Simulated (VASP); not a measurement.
Input of a VASP 6.6.1 run:

Contents of INCAR:

```
PREC = Accurate ; ENCUT = 500
EDIFF = 1E-6 ; ISMEAR = 0
SIGMA = 0.15 ; LREAL = False
LASPH = True ; NELM = 120
ALGO = Normal ; ISIF = 2
LWAVE = False ; LCHARG = False
GGA = PS ; NBANDS = 8
GGA_COMPAT = False
```

File KPOINTS:

```
regular mesh
0
Gamma
  20 20 20
```

File POSCAR:

```
Al
1.0
    0.0000000000      2.1858984000      1.9430208000
    2.1858984000      0.0000000000      1.9430208000
    2.1858984000      2.1858984000      0.0000000000
Al
1
Direct
    0.0000000000      0.0000000000      0.0000000000
```

Potentials or basis: VASP PAW PBE potentials, release 64 (Al).

Command:

```bash
$ cat potpaw_PBE.64/Al/POTCAR > POTCAR
$ mpirun -np 1 vasp_std > vasp.out
```

**Question.** Predict the pressure.

**Answer.** -7.7 GPa.

**Question.** Predict the band gap on the k mesh.

**Answer.** Zero (an odd number of electrons rules out a gap without spin polarisation).

Stress tensor (GPa, compression positive):
```
-8.82  0.00  0.00
 0.00 -8.82  0.00
 0.00  0.00 -5.36
```

Caveat: the cell differs from its parent crystal (strain +0.080 along x and y, -0.040 along z); the cell stands under tension; the PAW data sets were made with another functional, which shifts forces and pressure a little.

The PBEsol single point behind this took 35 s on one MPI rank of Intel Xeon 8481C. The host was shared with other jobs, which can slow a run.
